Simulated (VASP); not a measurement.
Runs of VASP 6.6.1 on ZnSe. The structure is that of space group F-43m (No. 216), or close to it. The cells are those of the table. 

```csv
task,level,cell,k mesh,grid for exact exchange (PRECFOCK),share of exact exchange,screening parameter,gap on the mesh (eV),pressure (GPa)
dielectric tensor,r2SCAN,"a = 3.946, b = 3.946, c = 4.006 Å, angles 59.5, 59.5, 61.0°, 2 atoms",6 × 6 × 6,-,-,-,1.93,-
single point,PBE,"a = 3.946, b = 3.946, c = 4.006 Å, angles 59.5, 59.5, 61.0°, 2 atoms",4 × 4 × 4,-,-,-,1.33,5.0
single point,PBE,"a = 3.986, b = 3.986, c = 4.006 Å, angles 59.8, 59.8, 60.3°, 2 atoms",4 × 4 × 4,-,-,-,(a),3.5
single point,PBE,"a = 4.026, b = 4.026, c = 4.006 Å, angles 60.2, 60.2, 59.7°, 2 atoms",4 × 4 × 4,-,-,-,1.23,2.1
dielectric tensor,r2SCAN,"a = 3.966, b = 3.966, c = 4.006 Å, angles 59.7, 59.7, 60.7°, 2 atoms",6 × 6 × 6,-,-,-,1.91,-
single point,PBE,"a = 3.966, b = 3.966, c = 4.006 Å, angles 59.7, 59.7, 60.7°, 2 atoms",4 × 4 × 4,-,-,-,1.32,4.2
single point,HSE06,"a = 3.966, b = 3.966, c = 4.006 Å, angles 59.7, 59.7, 60.7°, 2 atoms",6 × 6 × 6,Normal,0.25,0.2079 1/Å,(b),2.7
```

Alike in all rows: potentials or basis VASP PAW PBE potentials, release 64 (Zn, Se); no spin polarisation; cutoff (eV) 520; smearing gaussian 0.01 eV.

**Question.** Fill in the values left out.

**Answer.** (a) 1.30; (b) 2.45.

Caveats: some runs use coarse meshes; the PAW data sets were made with another functional, which shifts forces and pressure a little (at least some runs).

A k mesh can miss the band edges, and the runs leave out spin-orbit coupling on Se.

Time and hardware: 7 timed runs behind this (inputs of 2 atoms) needed 5.9 s to 2.3 h of wall time each (median 7.7 s), on one MPI rank of Intel Xeon 6975P-C (Granite Rapids) or virtual AMD Turin. Of these: PBE single point (4 runs), 5.9 to 7.7 s each; HSE06 single point, 2.3 h. Launch command: `mpirun -np 1 vasp_std > vasp.out`. The times give a sense of scale, and aren't a controlled comparison. The hosts were shared with other jobs, which can slow a run.
